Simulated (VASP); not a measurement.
Input of a VASP 6.6.1 run:

Contents of INCAR:

```
PREC = Accurate ; ENCUT = 520
EDIFF = 1E-6 ; ISMEAR = 0
SIGMA = 0.1 ; LREAL = F
LASPH = T ; NELM = 120
ALGO = Normal ; ISIF = 2
LWAVE = F ; LCHARG = F
LDIPOL = T ; IDIPOL = 3
DIPOL = 0.5 0.5 0.500 ; GGA = PE
NBANDS = 10 ; GGA_COMPAT = F
NELMDL = -8
```

File KPOINTS:

```
regular mesh
0
Gamma
  6 6 1
```

Contents of POSCAR:

```
BeSi
1.0
    3.9145880000      0.0000000000      0.0000000000
   -1.9572940000      3.3901330000      0.0000000000
    0.0000000000      0.0000000000     14.0000000000
Be Si
1 1
Direct
    0.6666666700      0.3333333300      0.5000000000
    0.0000000000      0.0000000000      0.5000000000
```

Potentials or basis: VASP PAW PBE potentials, release 64 (Be, Si).

Launch:

```console
$ cat potpaw_PBE.64/Be/POTCAR potpaw_PBE.64/Si/POTCAR > POTCAR
$ mpirun -np 1 vasp_std > vasp.out
```

What does it give for the band gap on the k mesh?

Zero (bands 3 and 4 overlap by 1.38 eV).

Run time: the PBE single point behind this (2 atoms in its input) took 29 s (wall time) on one MPI rank of Intel Xeon 8481C. The host was shared, so the time is rough.
